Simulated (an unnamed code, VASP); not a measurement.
**InGa2N3: VASP beside the unnamed code**

```
In Ga N
1.0
     2.61222    1.50817    4.35727
    -2.61222    1.50817    4.35727
     0.00000   -3.01633    4.35727
In Ga N
1 2 3
Direct
  0.50000 0.50000 0.50000
  0.12220 0.12220 0.12220
  0.87780 0.87780 0.87780
  0.00000 0.50000 0.50000
  0.50000 0.00000 0.50000
  0.50000 0.50000 0.00000
```

Change from the starting cell: species swapped into the Zr2AlFe3 type (R-3m, No. 166).

Alike in both runs: task relaxation of cell and atoms; functional PBE; k mesh 6 × 6 × 6; occupations gaussian, width 0.1 eV; no spin polarisation.

|  | VASP | unnamed code |
| --- | --- | --- |
| version | VASP 6.6.1 | unnamed code |
| potentials or method | VASP PAW PBE potentials, release 64 (In_d, Ga_d, N), cutoff 600 eV | scalar-relativistic, plane waves, PAW |
| valence electrons in the cell | 54 | 54 |

```csv
,VASP,unnamed code,unnamed code less VASP
"gap on the k mesh at the Fermi level, each at its own relaxed structure (eV)",none,none,-
relaxed volume (Å³/atom),13.62,13.58,-0.034
relaxed cell length with the largest relative difference (Å),4.352,4.350,-0.0022
```

A gap of «none» marks a metal or a gap that the smearing closes.

Noted on VASP's run: the volume moved by over 15 %.

Time and hardware:

- unnamed code: 274 s of wall time on 1 thread of an Intel Xeon at 2.5 GHz (Skylake/Cascade Lake), started by `dft run input.yaml --threads 1 --pin off --max-ram 2560MiB --backend cpu --events-out ev --progress --plain --runs-dir out`.

Each time is that of a single run on a host shared with other jobs, which can slow it. The unnamed code's time covers its whole relaxation, of 15 steps. The unnamed code was a development build. These times show the scale of the cost.
